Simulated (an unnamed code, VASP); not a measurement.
## One calculation of ScAl3F, two programs

File INCAR:

```
SYSTEM = ScAl3F
PREC = Accurate
ENCUT = 1350
EDIFF = 1E-7
ISMEAR = 0
SIGMA = 0.1
LREAL = .FALSE.
LASPH = .TRUE.
NELM = 120
ALGO = Normal
ISIF = 3
LWAVE = .FALSE.
LCHARG = .FALSE.
GGA = PE
IBRION = 2
NSW = 90
EDIFFG = -0.04
GGA_COMPAT = .FALSE.
NELMIN = 4
```

KPOINTS

```
Automatic mesh
0
G
  4 4 4
  0 0 0
```

The input POSCAR:

```
ScAl3F
1.0
    3.9725059200      0.0000000000      0.0000000000
    0.0000000000      3.9725059200      0.0000000000
    0.0000000000      0.0000000000      3.9905818800
Sc Al F
1 3 1
Direct
    0.5000000000      0.5000000000      0.4819999900
    0.5000000000      0.5000000000      0.0160000000
    0.5000000000      0.0000000000      0.5149999900
    0.0000000000      0.5000000000      0.5149999900
    0.0000000000      0.0000000000      0.0000000000
```

Input for the unnamed code:

```yaml
crystal:
  lattice:
    - [3.97250592, 0.0, 0.0]
    - [0.0, 3.97250592, 0.0]
    - [0.0, 0.0, 3.99058188]
  atoms:
    - { symbol: Sc, position: [0.5, 0.5, 0.48199999] }
    - { symbol: Al, position: [0.5, 0.5, 0.016] }
    - { symbol: Al, position: [0.5, 0.0, 0.51499999] }
    - { symbol: Al, position: [0.0, 0.5, 0.51499999] }
    - { symbol: F, position: [0.0, 0.0, 0.0] }
basis:
  ecutwfc: 420
kpoints:
  mp_grid: { grid: [4, 4, 4] }
hamiltonian:
  xc: pbe
scf:
  occupations: { method: gaussian, width: 0.1 }
  lower_state_search: "off"
output:
  forces: true
  stress: true
  eigenvalues: true
relax:
  adjacent_minimum: "off"
  f_tol: 0.04
  max_steps: 70
  cell: { stress_tol: 0.4 }
```

Change from the starting cell: species swapped into the BaTiO3 type (P4mm, No. 99).

Alike in both runs: task relaxation of cell and atoms; functional PBE; k mesh 4 × 4 × 4; occupations gaussian, width 0.1 eV; no spin polarisation.

```csv
,VASP,unnamed code
version,VASP 6.6.1,unnamed code
potentials or method,"VASP PAW PBE potentials, release 64 (Sc_sv, Al, F_h)","scalar-relativistic, plane waves, PAW"
plane-wave cutoff (eV),1350,420
valence electrons in the cell,27,27
```

```tsv
	VASP	unnamed code	unnamed code less VASP
gap on the k mesh at the Fermi level, each at its own relaxed structure (eV)	none	none	-
relaxed volume (Å³/atom)	24.19	24.62	+0.433
relaxed length of the cell vector where the two differ most in proportion (Å)	5.764	5.950	+0.1860
```

A gap of «none» marks a metal or a gap that the smearing closes.

The k mesh is coarse, so the values compare programs but aren't converged. Noted on VASP's run: the volume moved by over 15 %.

How long it took:

|  | unnamed code | VASP |
| --- | --- | --- |
| wall time | 94 s | not given |
| run on | 1 thread | 1 core |
| processor | Intel Xeon at 2.7 GHz | Intel Xeon Platinum 8559C (Emerald Rapids) |
| launch command | `dft run input.yaml --threads 1 --pin off --max-ram 2560MiB --backend cpu --events-out ev --progress --plain --runs-dir out` | `mpirun -np 1 vasp_std > vasp.out` |

Each time is that of a single run on a host shared with other jobs, which can slow it. The unnamed code's time covers its whole relaxation, of 22 steps. The unnamed code was a development build.
